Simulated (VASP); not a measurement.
# AlBW in VASP: single point with r2SCAN

Aim: the single point of AlBW with r2SCAN.

Everything below comes from runs of VASP 6.6.1. Logs are shortened: lines on timing, memory, paths and dates and some standing lists are left out, and cuts for length are marked.

## 1. The cell of the first run

The cell holds a slab with vacuum, 6 atoms: a = 3.082 Å, b = 3.186 Å, c = 22.376 Å, α = 90.00°, β = 90.00°, γ = 90.12°.

## 2. Single point, r2SCAN, collinear spin

The input, POSCAR:

```
AlBW
1.0
    3.0817190000      0.0000000000      0.0000000000
   -0.0066360000      3.1864510000      0.0000000000
    0.0000000000      0.0000000000     22.3758639000
W Al B
2 2 2
Direct
    0.7805060000      0.4085970000      0.6201264000
    0.2580200000      0.2920730000      0.5018375300
    0.2312020000      0.4231190000      0.3798736000
    0.7738510000      0.8086730000      0.4434868300
    0.2809100000      0.8412950000      0.5906175300
    0.7655970000      0.8975430000      0.5382762100
```

The input, INCAR.step1:

```
SYSTEM = AlBW
PREC = Accurate ; ENCUT = 520
ISMEAR = -5 ; SIGMA = 0.1
LREAL = .FALSE. ; LASPH = .TRUE.
NELM = 150 ; ISPIN = 2
MAGMOM = 1 1 0 0 0 0 ; LMAXMIX = 4
LDIPOL = .TRUE. ; IDIPOL = 3
DIPOL = 0.5 0.5 0.512 ; GGA = PE
ALGO = Normal ; EDIFF = 1E-4
LWAVE = .TRUE. ; LCHARG = .FALSE.
```

The input, INCAR.step2:

```
SYSTEM = AlBW
PREC = Accurate ; ENCUT = 520
EDIFF = 1E-7 ; ISMEAR = -1
SIGMA = 0.1 ; LREAL = .FALSE.
LASPH = .TRUE. ; NELM = 150
ALGO = Normal ; ISIF = 2
LWAVE = .FALSE. ; LCHARG = .FALSE.
ISPIN = 2 ; MAGMOM = 1 1 0 0 0 0
LORBIT = 11 ; LMAXMIX = 4
LDIPOL = .TRUE. ; IDIPOL = 3
DIPOL = 0.5 0.5 0.512 ; METAGGA = R2SCAN
LMIXTAU = .TRUE. ; ISTART = 1
```

The input, KPOINTS:

```
Automatic mesh
0
Gamma
  6 6 1
  0.5 0.5 0
```

Potentials or basis: VASP PAW PBE potentials, release 64 (W_sv, Al, B).

Started as:

```
$ cat potpaw_PBE.64/W_sv/POTCAR potpaw_PBE.64/Al/POTCAR potpaw_PBE.64/B/POTCAR > POTCAR
$ cp INCAR.step1 INCAR
$ mpirun -np 1 vasp_std > vasp.out
$ cp INCAR.step2 INCAR
$ mpirun -np 1 vasp_std > vasp.out
```

OUTCAR:

```text
SYSTEM = AlBW
   PREC = Accurate
   ENCUT = 520
   EDIFF = 1E-7
   ISMEAR = -1
   LREAL = .FALSE.
   LASPH = .TRUE.
   NELM = 150
   ISIF = 2
   ISPIN = 2
   LORBIT = 11
   METAGGA = R2SCAN
   ISTART = 1

 ion  position               nearest neighbor table
   1  0.781  0.409  0.620-   5 2.17   5 2.17   6 2.41   6 2.45   5 2.46   5 2.47   2 3.05   2 3.12

   2  0.258  0.292  0.502-   6 2.13   6 2.17   5 2.45   4 2.51   4 2.57   4 2.58   6 2.59   6 2.61
                             4 2.63   5 2.65   3 2.76   1 3.05   1 3.12
   3  0.231  0.423  0.380-   4 2.35   4 2.51   2 2.76   4 2.80   4 2.94
   4  0.774  0.809  0.443-   6 2.14   3 2.35   2 2.51   3 2.51   2 2.57   2 2.58   2 2.63   3 2.80
                             3 2.94
   5  0.281  0.841  0.591-   6 1.91   6 1.98   1 2.17   1 2.17   2 2.45   1 2.46   1 2.47   2 2.65

   6  0.766  0.898  0.538-   5 1.91   5 1.98   2 2.13   4 2.14   2 2.17   1 2.41   1 2.45   2 2.59
                             2 2.61

  LATTYP: Found a simple monoclinic cell.
 ALAT       =     3.0817190000
 B/A-ratio  =     7.2608384801
 C/A-ratio  =     1.0339871708
 COS(beta)  =    -0.0020825632

  Lattice vectors:

 A1 = (   3.0817190000,   0.0000000000,   0.0000000000)
 A2 = (   0.0000000000,   0.0000000000, -22.3758639000)
 A3 = (  -0.0066360000,   3.1864510000,   0.0000000000)

Analysis of symmetry for initial positions (statically):
=====================================================================
 Subroutine PRICEL returns:
 Original cell was already a primitive cell.

 Routine SETGRP: Setting up the symmetry group for a
 simple monoclinic supercell.

 Subroutine GETGRP returns: Found  1 space group operations
 (whereof  1 operations were pure point group operations)
 out of a pool of  4 trial point group operations.

The static configuration has the point symmetry C_1 .

Analysis of symmetry for dynamics (positions and initial velocities):
=====================================================================
 Subroutine PRICEL returns:
 Original cell was already a primitive cell.

 Routine SETGRP: Setting up the symmetry group for a
 simple monoclinic supercell.

 Subroutine GETGRP returns: Found  1 space group operations
 (whereof  1 operations were pure point group operations)
 out of a pool of  4 trial point group operations.

The dynamic configuration has the point symmetry C_1 .

Analysis of structural, dynamic, and magnetic symmetry:
[... 153 lines left out ...]
 number of electron      40.0000001 magnetization      -0.0000651

 dipolmoment           0.000000      0.000000      0.019400 electrons x Angstroem

 Free energy of the ion-electron system (eV)
  ---------------------------------------------------
  ext. energy  EPLUGINS =         0.00000000
  ---------------------------------------------------
  free energy    TOTEN  =      -127.31844588 eV

  energy without entropy =     -127.18616563  energy(sigma->0) =     -127.25230575

 E-fermi :   0.4994     XC(G=0):  -5.2300

 val. band max:        0.4990891808   @ k =  -0.2500   0.0833   0.0000
 cond. band min:       0.5323349780   @ k =   0.2500   0.0833   0.0000
 fundamental gap:      0.0332457972
 Fermi energy:         0.4994286719

 spin component 1

 k-point     1 :       0.0833    0.0833    0.0000
  band No.  band energies     occupation
      1     -75.5552      1.00000
      2     -75.2902      1.00000
      3     -39.3788      1.00000
      4     -39.0037      1.00000
      5     -38.9608      1.00000
      6     -38.9327      1.00000
[... 493 lines left out ...]
     24       3.0882      0.00000
     25       3.5822      0.00000
 Fermi energy:         0.4994286719

 spin component 2

 k-point     1 :       0.0833    0.0833    0.0000
  band No.  band energies     occupation
      1     -75.5553      1.00000
      2     -75.2902      1.00000
      3     -39.3789      1.00000
      4     -39.0037      1.00000
      5     -38.9609      1.00000
      6     -38.9327      1.00000
[... 493 lines left out ...]
     24       3.0882      0.00000
     25       3.5822      0.00000

------------------------ aborting loop because EDIFF is reached ----------------------------------------

 vacuum level on the upper side and lower side of the slab       (xc-potential included)         0.168        -0.183

  FORCE on cell =-STRESS in cart. coord.  units (eV):
  Direction    XX          YY          ZZ          XY          YZ          ZX
  --------------------------------------------------------------------------------------
  -------------------------------------------------------------------------------------
  Total        1.3154939     -0.2603289      1.3954886     -0.2313175     -1.1295562     -0.9521444
  in kB        9.5922247     -1.8982480     10.1755241     -1.6867043     -8.2364168     -6.9427784
  external PRESSURE =       5.9565003 kB  Pullay stress =       0.0000000 kB

 VOLUME and BASIS-vectors are now :
 -----------------------------------------------------------------------------
  energy-cutoff  :      520.00
  volume of cell :      219.73
      direct lattice vectors                 reciprocal lattice vectors
     3.081719000  0.000000000  0.000000000     0.324494219  0.000675781  0.000000000
    -0.006636000  3.186451000  0.000000000     0.000000000  0.313828771  0.000000000
     0.000000000  0.000000000 22.375863900     0.000000000  0.000000000  0.044691012

 POSITION                                       TOTAL-FORCE (eV/Angst)
 -----------------------------------------------------------------------------------
      2.40259      1.30197     13.87586        -0.096310     -1.644426     -2.533876
      0.79321      0.93068     11.22905         0.618206      3.103294      2.731997
      0.70969      1.34825      8.50000         0.627437     -1.440751     -1.823567
      2.37942      2.57680      9.92340        -0.966496      0.988200     -1.029026
      0.86010      2.68075     13.21558        -0.082889      1.195724     -0.294269
      2.35340      2.85998     12.04440        -0.099947     -2.202040      2.948741
 -----------------------------------------------------------------------------------
    total drift:                               -0.000076      0.000130     -0.003108

  FREE ENERGIE OF THE ION-ELECTRON SYSTEM (eV)
  ---------------------------------------------------
  free  energy   TOTEN  =      -127.3184458843 eV

  energy  without entropy=     -127.1861656251  energy(sigma->0) =     -127.25230575

 vacuum level on the upper side and lower side of the slab         5.024         4.666

 total charge

# of ion       s       p       d       tot
------------------------------------------
    1        2.306   6.234   3.401  11.941
    2        2.327   6.336   3.632  12.295
    3        0.476   0.346   0.000   0.822
    4        0.423   0.511   0.000   0.933
    5        0.694   1.142   0.000   1.836
    6        0.687   1.211   0.000   1.898
--------------------------------------------------
tot          6.912  15.780   7.033  29.725

 magnetization (x)

# of ion       s       p       d       tot
------------------------------------------
    1       -0.000  -0.000  -0.000  -0.000
    2        0.000   0.000  -0.000  -0.000
    3       -0.000  -0.000   0.000  -0.000
    4       -0.000   0.000   0.000   0.000
    5        0.000   0.000   0.000   0.000
    6        0.000   0.000   0.000   0.000
--------------------------------------------------
tot         -0.000   0.000  -0.000  -0.000
```

OUTCAR.step1:

```text
SYSTEM = AlBW
   PREC = Accurate
   ENCUT = 520
   ISMEAR = -5
   LREAL = .FALSE.
   LASPH = .TRUE.
   NELM = 150
[... 1271 lines left out ...]
      0.86010      2.68075     13.21558        -0.057578      1.267687     -0.218822
      2.35340      2.85998     12.04440        -0.125787     -2.218599      2.898868
 -----------------------------------------------------------------------------------
    total drift:                               -0.000021      0.000032     -0.000520

  FREE ENERGIE OF THE ION-ELECTRON SYSTEM (eV)
  ---------------------------------------------------
  free  energy   TOTEN  =       -43.4109871203 eV

  energy  without entropy=      -43.4109871203  energy(sigma->0) =      -43.41098712

 vacuum level on the upper side and lower side of the slab         4.987         4.590
```

OSZICAR.step1:

```text
N       E                     dE             d eps       ncg     rms          rms(c)
DAV:   1     0.317613758734E+03    0.31761E+03   -0.22395E+04  2296   0.135E+03
DAV:   2    -0.327037581648E+02   -0.35032E+03   -0.34599E+03  2206   0.346E+02
DAV:   3    -0.493994847838E+02   -0.16696E+02   -0.16432E+02  2312   0.760E+01
[... 31 lines left out ...]
DAV:  35    -0.434094703088E+02   -0.73085E-03   -0.61665E-05  1283   0.262E-02    0.128E-02
DAV:  36    -0.434098146209E+02   -0.34431E-03   -0.37982E-05  1161   0.211E-02    0.968E-03
DAV:  37    -0.434103982623E+02   -0.58364E-03   -0.42688E-05  1204   0.225E-02    0.519E-03
DAV:  38    -0.434107966126E+02   -0.39835E-03   -0.25907E-05  1267   0.141E-02    0.456E-03
DAV:  39    -0.434109478430E+02   -0.15123E-03   -0.13646E-05  1099   0.977E-03    0.297E-03
DAV:  40    -0.434109871203E+02   -0.39277E-04   -0.36994E-06   980   0.557E-03
   1 F= -.43410987E+02 E0= -.43410987E+02  d E =0.000000E+00  mag=     0.1512
```

It took 38 min on 1 thread of Intel Xeon 6975P-C (Granite Rapids), shared host; peak memory 0.54 GiB.

What came out:

```
Free energy                                           : -127.3184 eV
Largest force                                         : 4.180 eV/Å
Band gap on the k mesh                                : zero (filled and empty bands overlap)
Net moment                                            : 0.00 μB per cell
Valence electrons inside the program's atomic spheres : W 11.94, 12.29; Al 0.82, 0.93; B 1.84, 1.90
```

Forces on the atoms (eV/Å):
```
W   -0.096 -1.644 -2.534
W    0.618  3.103  2.732
Al   0.627 -1.441 -1.824
Al  -0.966  0.988 -1.029
B   -0.083  1.196 -0.294
B   -0.100 -2.202  2.949
```

Caveat: the PAW data sets were made with another functional, which shifts forces and pressure a little; spin-orbit coupling is left out, which moves the levels of the heavy elements.

The gap in the log of VASP goes by the Fermi energy; the results here count the filled bands.